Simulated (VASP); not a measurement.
Wanted: the native input for a VASP 6.6.1 run.

```yaml
Task: single point
Functional: r2SCAN
Potentials_or_basis: VASP PAW PBE potentials, release 64 (Hg, Lu)
Cutoff: 660 eV
k_mesh: 6 × 6 × 6
Occupations: fermi-dirac, width 0.1 eV
Spin: no spin polarisation
Dipole_correction: no
Further_INCAR_settings: ALGO = Normal; EDIFF = 1e-06; NBANDS = 38
```

Crystal: Lu2Hg.

```xyz
3
Lattice="1.1829 -3.6373 0.0000 0.0000 2.0110 -3.2535 6.1837 0.0000 0.0000" Properties=species:S:1:pos:R:3 pbc="T T T"
Hg    0.0000    0.0000    0.0000
Lu    5.2292   -0.3104   -2.4401
Lu    2.1374   -1.3159   -0.8134
```

One way to write it, as run:

POSCAR

```
Lu2Hg
1.0
    1.1828840000     -3.6373070000      0.0000000000
    0.0000000000      2.0109940000     -3.2534810000
    6.1837020000      0.0000000000      0.0000000000
Hg Lu
1 2
Direct
    0.0000000000      0.0000000000      0.0000000000
    0.5000000000      0.7500000000      0.7500000000
    0.5000000000      0.2500000000      0.2500000000
```

INCAR.step1

```
SYSTEM = Lu2Hg
  PREC = Accurate
  ENCUT = 660
  ISMEAR = -1
  SIGMA = 0.1
  LREAL = .False.
  LASPH = .True.
  NELM = 120
  NBANDS = 38
  GGA = PE
  ALGO = Normal
  EDIFF = 1E-5
  LWAVE = .True.
  LCHARG = .False.
  GGA_COMPAT = .False.
```

INCAR.step2

```
SYSTEM = Lu2Hg
  PREC = Accurate
  ENCUT = 660
  EDIFF = 1E-6
  ISMEAR = -1
  SIGMA = 0.1
  LREAL = .False.
  LASPH = .True.
  NELM = 120
  ALGO = Normal
  ISIF = 2
  LWAVE = .False.
  LCHARG = .False.
  METAGGA = R2SCAN
  LMIXTAU = .True.
  NBANDS = 38
  ISTART = 1
  GGA_COMPAT = .False.
```

KPOINTS

```
regular mesh
0
Gamma
  6 6 6
  0 0 0
```

Potentials or basis: VASP PAW PBE potentials, release 64 (Hg, Lu).

Run with:

```bash
$ cat potpaw_PBE.64/Hg/POTCAR potpaw_PBE.64/Lu/POTCAR > POTCAR
$ cp INCAR.step1 INCAR
$ mpirun -np 1 vasp_std > vasp.out
$ cp INCAR.step2 INCAR
$ mpirun -np 1 vasp_std > vasp.out
```

It gave:

| Property | Result |
| --- | --- |
| Pressure | 26.1 GPa |
| Largest force | 4.127 eV/Å |
| Band gap on the k mesh | zero (bands 31 and 32 overlap by 1.31 eV) |

Caveat: the cell stands under pressure; the PAW data sets were made with another functional, which shifts forces and pressure a little; spin-orbit coupling is left out, which moves the levels of the heavy elements.

It took 13 min on 1 thread of Intel Xeon 8259CL, on a shared host, peak memory 0.33 GiB.
